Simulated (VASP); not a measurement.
# BeTe (F-43m) in VASP: a series of runs

BeTe is run at these levels: PBEsol; tasks: elastic constants.

Everything below comes from runs of VASP 6.6.1. Logs are shortened: lines on timing, memory, paths and dates and some standing lists are left out, and cuts for length are marked.

## (1) The cell of the first run

Symmetry: F-43m, No. 216, cubic system. Conventional cell: a = 5.099 Å, b = 5.099 Å, c = 5.099 Å, α = 90.00°, β = 90.00°, γ = 90.00°. Be (site symmetry -43m) has 4 Te at 2.21 Å within 2.9 Å. Te (site symmetry -43m) has 4 Be at 2.21 Å within 2.9 Å.

## (2) Elastic constants, PBEsol

INCAR

```
ALGO     = Normal         # electronic algorithm
EDIFF    = 1E-8           # SCF threshold, eV
ENCUT    = 600            # plane-wave cutoff, eV
GGA      = PS             # functional
IBRION   = 6              # ionic algorithm
ISIF     = 3              # what is computed and relaxed
ISMEAR   = 0              # smearing method
LASPH    = True           # aspherical terms in the spheres
LCHARG   = False          # write CHGCAR
LREAL    = False          # projectors in reciprocal space
LWAVE    = False          # write WAVECAR
NBANDS   = 11             # bands
NELM     = 100            # most SCF steps
NFREE    = 2            
NSW      = 1              # ionic steps
POTIM    = 0.015          # step
PREC     = Accurate       # precision mode
SIGMA    = 0.01           # smearing width, eV
```

KPOINTS

```
k-points
0
Gamma
  8 8 8
```

POSCAR

```
BeTe
1.0
    0.0000000000      2.5496329447      2.5496329447
    2.5496329447      0.0000000000      2.5496329447
    2.5496329447      2.5496329447      0.0000000000
Be Te
1 1
Direct
    0.0000000000      0.0000000000      0.0000000000
    0.7500000000      0.7500000000      0.7500000000
```

Potentials or basis: VASP PAW PBE potentials, release 64 (Be, Te).

Run with:

```sh
$ cat potpaw_PBE.64/Be/POTCAR potpaw_PBE.64/Te/POTCAR > POTCAR
$ mpirun -np 1 vasp_std > vasp.out
```

OUTCAR:

```text
EDIFF = 1E-8
   ENCUT = 600
   GGA = PS
   IBRION = 6
   ISIF = 3
   ISMEAR = 0
   LASPH = True
   LREAL = False
   NELM = 100
   NFREE = 2
   NSW = 1
   POTIM = 0.015
   PREC = Accurate

 ion  position               nearest neighbor table
   1  0.000  0.000  0.000-   2 2.21   2 2.21   2 2.21   2 2.21
   2  0.750  0.750  0.750-   1 2.21   1 2.21   1 2.21   1 2.21

  LATTYP: Found a face centered cubic cell.
 ALAT       =     5.0992658894

  Lattice vectors:

 A1 = (   0.0000000000,   2.5496329447,   2.5496329447)
 A2 = (   2.5496329447,   0.0000000000,   2.5496329447)
 A3 = (   2.5496329447,   2.5496329447,   0.0000000000)

Analysis of symmetry for initial positions (statically):
=====================================================================
 Subroutine PRICEL returns:
 Original cell was already a primitive cell.

 Routine SETGRP: Setting up the symmetry group for a
 face centered cubic supercell.

 Subroutine GETGRP returns: Found 24 space group operations
 (whereof 24 operations were pure point group operations)
 out of a pool of 48 trial point group operations.

The static configuration has the point symmetry T_d .

Analysis of symmetry for dynamics (positions and initial velocities):
=====================================================================
 Subroutine PRICEL returns:
 Original cell was already a primitive cell.

 Routine SETGRP: Setting up the symmetry group for a
 face centered cubic supercell.

 Subroutine GETGRP returns: Found 24 space group operations
 (whereof 24 operations were pure point group operations)
 out of a pool of 48 trial point group operations.

The dynamic configuration has the point symmetry T_d .

 Subroutine INISYM returns: Found 24 space group operations
 (whereof 24 operations are pure point group operations),
 and found     1 'primitive' translations

----------------------------------------------------------------------------------------

                                     Primitive cell

  volume of cell :      33.1484

  direct lattice vectors                    reciprocal lattice vectors
     0.000000000  2.549632945  2.549632945    -0.196106660  0.196106660  0.196106660
     2.549632945  0.000000000  2.549632945     0.196106660 -0.196106660  0.196106660
     2.549632945  2.549632945  0.000000000     0.196106660  0.196106660 -0.196106660

  length of vectors
     3.605725489  3.605725489  3.605725489     0.339666698  0.339666698  0.339666698

  position of ions in fractional coordinates (direct lattice)
     0.000000000  0.000000000  0.000000000
     0.750000000  0.750000000  0.750000000

  ion indices of the primitive-cell ions
   primitive index   ion index
                 1           1
                 2           2

----------------------------------------------------------------------------------------

 KPOINTS: k-points

Automatic generation of k-mesh.
 Grid dimensions read from file:
 generate k-points for:    8    8    8

 Generating k-lattice:
[... 110 lines left out ...]
  free energy    TOTEN  =        -7.38358457 eV

  energy without entropy =       -7.38358457  energy(sigma->0) =       -7.38358457

------------------------ aborting loop because EDIFF is reached ----------------------------------------

  FORCE on cell =-STRESS in cart. coord.  units (eV):
  Direction    XX          YY          ZZ          XY          YZ          ZX
  --------------------------------------------------------------------------------------
  -------------------------------------------------------------------------------------
  Total        6.3347619      6.3347619      6.3347619      0.0000000      0.0000000      0.0000000
  in kB      306.1807598    306.1807598    306.1807598      0.0000000      0.0000000      0.0000000
  external PRESSURE =     306.1807598 kB  Pullay stress =       0.0000000 kB
[... 89 lines left out ...]
  FREE ENERGIE OF THE ION-ELECTRON SYSTEM (eV)
  ---------------------------------------------------
  free  energy   TOTEN  =        -7.2836179223 eV

  energy  without entropy=       -7.2836179223  energy(sigma->0) =       -7.28361792

[... ionic steps 4 to 14 ...]

--------------------------------------- Ionic step       15  -------------------------------------------

 number of electron       8.0000000 magnetization

------------------------ aborting loop because EDIFF is reached ----------------------------------------
[... 67 lines left out ...]
--------------------------------------- Ionic step       17  -------------------------------------------

 number of electron       8.0000000 magnetization

 Free energy of the ion-electron system (eV)
  ---------------------------------------------------
  ext. energy  EPLUGINS =         0.00000000
  ---------------------------------------------------
  free energy    TOTEN  =        -7.38200157 eV

  energy without entropy =       -7.38200157  energy(sigma->0) =       -7.38200157

 E-fermi :   9.0698     XC(G=0): -10.4277

 val. band max:        8.9750936786   @ k =   0.0000   0.0000   0.0000
 cond. band min:       9.8658617379   @ k =   0.5000   0.5000   0.0000
 fundamental gap:      0.8907680593
 Fermi energy:         9.0697775328

 k-point     1 :       0.0000    0.0000    0.0000
  band No.  band energies     occupation
      1      -5.8286      2.00000
      2       8.8464      2.00000
      3       8.9121      2.00000
      4       8.9751      2.00000
      5      12.0668      0.00000
      6      12.1091      0.00000
      7      12.1540      0.00000
      8      15.0540      0.00000
      9      17.4283      0.00000
     10      19.7791      0.00000
     11      19.7791      0.00000
[... 309 lines left out ...]
 k-point    24 :      -0.3750    0.2500    0.1250
  band No.  band energies     occupation
      1      -3.1817      2.00000
      2       1.6851      2.00000
      3       4.7773      2.00000
      4       5.8967      2.00000
      5      12.6105      0.00000
      6      13.6312      0.00000
      7      16.4779      0.00000
      8      17.4840      0.00000
      9      18.0168      0.00000
     10      20.9995      0.00000
     11      22.0769      0.00000

 [... further k-points ...]

------------------------ aborting loop because EDIFF is reached ----------------------------------------

  FORCE on cell =-STRESS in cart. coord.  units (eV):
  Direction    XX          YY          ZZ          XY          YZ          ZX
  --------------------------------------------------------------------------------------
  -------------------------------------------------------------------------------------
  Total        6.3340118      6.3390225      6.3390225      0.0000000     -0.2335882      0.0000000
  in kB      306.1445042    306.3866893    306.3866893      0.0000000    -11.2901182      0.0000000
  external PRESSURE =     306.3059609 kB  Pullay stress =       0.0000000 kB
[... 17 lines left out ...]
  FREE ENERGIE OF THE ION-ELECTRON SYSTEM (eV)
  ---------------------------------------------------
  free  energy   TOTEN  =        -7.3820015676 eV

  energy  without entropy=       -7.3820015676  energy(sigma->0) =       -7.38200157

 INTERNAL STRAIN TENSORS FROM STRAINED CELLS
 ============================================

 INTERNAL STRAIN TENSOR FOR ION    1 for displacements in x,y,z  (eV/Angst):
          X           Y           Z          XY          YZ          ZX
  --------------------------------------------------------------------------------
  x    -0.00000     0.00000    -0.00000     0.00000   -15.57350    -0.00000
  y    -0.00000     0.00000     0.00000     0.00000     0.00000   -15.57346
  z    -0.00000     0.00000    -0.00000   -15.57264     0.00000    -0.00000

 INTERNAL STRAIN TENSORS FROM DISPLACED ATOMS
 ============================================

 INTERNAL STRAIN TENSOR FOR ION    1 for displacements in x,y,z  (eV/Angst):
          X           Y           Z          XY          YZ          ZX
  --------------------------------------------------------------------------------
  x     0.00000    -0.00000    -0.00000     0.00000   -15.57271     0.00000
  y     0.00000     0.00000     0.00000     0.00000     0.00000   -15.57271
  z    -0.00000    -0.00000     0.00000   -15.57271     0.00000     0.00000

 INTERNAL STRAIN TENSOR FOR ION    2 for displacements in x,y,z  (eV/Angst):
          X           Y           Z          XY          YZ          ZX
  --------------------------------------------------------------------------------
  x     0.00000     0.00000     0.00000     0.00000    15.57405     0.00000
  y     0.00000     0.00000     0.00000     0.00000     0.00000    15.57405
  z     0.00000     0.00000     0.00000    15.57405     0.00000     0.00000

 Eigenvectors and eigenvalues of the dynamical matrix
 ----------------------------------------------------

   1 f  =   20.212445 THz   126.998538 2PiTHz  674.214596 cm-1    83.591919 meV
             X         Y         Z           dx          dy          dz
      0.000000  0.000000  0.000000     0.966451   -0.000000    0.000000
      3.824449  3.824449  3.824449    -0.256851    0.000000    0.000000
[... 21 lines left out ...]
   6 f/i=    0.000093 THz     0.000584 2PiTHz    0.003102 cm-1     0.000385 meV
             X         Y         Z           dx          dy          dz
      0.000000  0.000000  0.000000     0.255292   -0.028203   -0.001746
      3.824449  3.824449  3.824449     0.960585   -0.106121   -0.006571

--------------------------------------------------------------------------------------------------------

 ELASTIC MODULI CONTR FROM IONIC RELAXATION (kBar)
 Direction    XX          YY          ZZ          XY          YZ          ZX
 --------------------------------------------------------------------------------
 XX          -0.0000     -0.0000      0.0000     -0.0000      0.0000      0.0000
 YY          -0.0000     -0.0000     -0.0000     -0.0000     -0.0000      0.0000
 ZZ           0.0000     -0.0000     -0.0000      0.0000     -0.0000      0.0000
 XY          -0.0000     -0.0000      0.0000   -833.0212     -0.0000      0.0000
 YZ           0.0000     -0.0000     -0.0000     -0.0000   -833.0212     -0.0000
 ZX           0.0000      0.0000      0.0000      0.0000     -0.0000   -833.0212
 --------------------------------------------------------------------------------

 TOTAL ELASTIC MODULI (kBar)
 Direction    XX          YY          ZZ          XY          YZ          ZX
 --------------------------------------------------------------------------------
 XX        1803.8317   1136.0765   1136.0765      0.0000      0.0000     -0.0000
 YY        1136.0765   1803.8317   1136.0765     -0.0000     -0.0000      0.0000
 ZZ        1136.0765   1136.0765   1803.8317      0.0000      0.0000     -0.0000
 XY           0.0000     -0.0000      0.0000    677.3626     -0.0000      0.0000
 YZ           0.0000     -0.0000      0.0000     -0.0000    677.3626     -0.0000
 ZX          -0.0000      0.0000     -0.0000      0.0000     -0.0000    677.3626
 --------------------------------------------------------------------------------
```

Run time: 5.4 min. Hardware: 1 thread of AMD EPYC 7R13 (Zen 3), shared host; peak memory 0.24 GiB.

What came out:

* Elastic constants C11, C12, C44: 211, 144, 68 GPa
* Voigt bulk modulus: 166 GPa
* Highest phonon frequency at Γ, LO-TO splitting left out: 674 cm⁻¹

Phonon frequencies in cm⁻¹ (negative: imaginary):
| q point | frequencies |
| --- | --- |
| (0.000, 0.000, 0.000) | 0 0 0 674 674 674 |

Elastic tensor in Voigt notation (GPa, in the Cartesian axes of the cell as first typed):
```
211 144 144   0   0   0
144 211 144   0   0   0
144 144 211   0   0   0
  0   0   0  68   0   0
  0   0   0   0  68   0
  0   0   0   0   0  68
```

Clamped-ion elastic tensor (GPa):
```
211 144 144   0   0   0
144 211 144   0   0   0
144 144 211   0   0   0
  0   0   0 151   0   0
  0   0   0   0 151   0
  0   0   0   0   0 151
```

Note on the elastic constants: the cell is under a pressure of 30.6 GPa, the mean of the first three numbers on the first "in kB" line of OUTCAR. VASP's IBRION = 6 tables leave the pressure out of the nine constants of the upper-left block (C11, C12, …, C33). This is a convention, and it matters only for a stressed cell: the moduli and the test of stability need the slopes of stress against strain, which include it. So 30.6 GPa was added to those nine, and the others, such as C44, are unchanged. That makes C11 211 GPa in place of 180, and the Voigt bulk modulus 166 GPa in place of 136. The table in the OUTCAR excerpt is as VASP printed it.

Caveat: the cell is under stress, which shifts elastic constants; the PAW data sets were made with another functional, which shifts forces and pressure a little; spin-orbit coupling is left out, which moves the levels of the heavy elements.

(Part 1 of 2 ends here.)
